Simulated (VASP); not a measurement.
Na3AlO3:

```
CELL_PARAMETERS angstrom
4.15036 0.00000 0.00000
0.00000 4.15036 0.00000
0.00000 0.00000 5.84493
ATOMIC_POSITIONS crystal
Na 0.00000 0.00000 0.00000
Na 0.00000 0.50000 0.66526
Na 0.50000 0.00000 0.33474
Al 0.50000 0.50000 0.00000
O 0.50000 0.50000 0.28768
O 0.50000 0.50000 0.71232
O 0.00000 0.00000 0.50000
```

The cell was generated, and may not be a known phase.

| Item | Value |
| --- | --- |
| Program | VASP 6.6.1 |
| Task | relaxation of cell and atoms |
| Functional | PBE |
| Potentials or basis | VASP PAW PBE potentials, release 64 (Na_pv, Al, O) |
| Cutoff | 600 eV |
| k mesh | 3 × 3 × 2 |
| Occupations | gaussian, width 0.15 eV |
| Spin | no spin polarisation |

At the start: pressure 10.7 GPa; volume 14.38 Å³/atom.

Q: Where does the relaxation end?

A: Over 26 steps the energy falls by 439.6 meV/atom and the volume is 18.02 Å³/atom (+25.3 %); space group P-4m2 (No. 115, to 0.1 Å) before, P4/mmm (No. 123, to 0.1 Å).

Step by step:
```
step  energy change (eV)  largest force (eV/Å)  pressure (GPa)  volume (Å³)
   1              0.0000                2.6004           10.72       100.68
   2             -1.4229                2.8047            8.21       115.20
   3             -1.4320                3.5281            8.39       116.75
   4             -2.1558                1.3220           -0.34       132.01
   5             -2.1887                1.2150           -2.01       136.35
   6             -2.3020                1.0913           -1.91       137.91
   7             -2.4772                1.2270           -1.29       142.65
   8             -2.5875                0.6603           -2.14       142.89
   9             -2.7152                0.9026           -3.95       143.48
  10             -2.8049                0.6687           -3.48       141.42
  11             -2.9864                0.1494           -1.84       135.36
  12             -2.9327                1.8063            2.60       123.76
  13             -3.0347                0.7175           -0.32       130.74
  14             -3.0350                0.7705           -0.18       130.38
  15             -3.0513                0.1974           -0.53       128.91
  16             -3.0518                0.0871           -0.59       128.62
  17             -3.0577                0.1524           -0.33       127.73
  18             -3.0645                0.3130            0.34       125.60
  19             -3.0689                0.1078            0.03       125.15
  20             -3.0689                0.1080            0.02       125.14
  21             -3.0722                0.1085            0.15       124.91
  22             -3.0734                0.1088            0.29       124.67
  23             -3.0748                0.1018            0.08       125.09
  24             -3.0755                0.1925           -0.20       125.70
  25             -3.0761                0.1636           -0.19       125.81
  26             -3.0772                0.0773           -0.17       126.15
```

Final structure:
```xyz
7
Lattice="4.6243 0.0000 0.0000 0.0000 4.6243 0.0000 0.0000 0.0000 5.8993" Properties=species:S:1:pos:R:3 pbc="T T T"
Na    0.0000    0.0000    0.0000
Na    0.0000    2.3121    2.8998
Na    2.3121    0.0000    2.9995
Al    2.3121    2.3121    0.0000
O     2.3121    2.3121    1.6394
O     2.3121    2.3121    4.2598
O     0.0000    4.6243    2.9496
```

Caveat: the k points lie up to 0.53 Å⁻¹ apart in the final cell; the volume moved by over 15 % at a fixed basis, so the end points are rough; the relaxation stopped at a loose force limit of 0.08 eV/Å, so its end isn't a converged minimum.

Timing: the PBE cell relaxation behind this (7 atoms in its input) needed 8.8 min of wall time on one MPI rank of Intel Xeon (Emerald Rapids). Command: `mpirun -np 1 vasp_std > vasp.out`. The host was shared with other jobs.
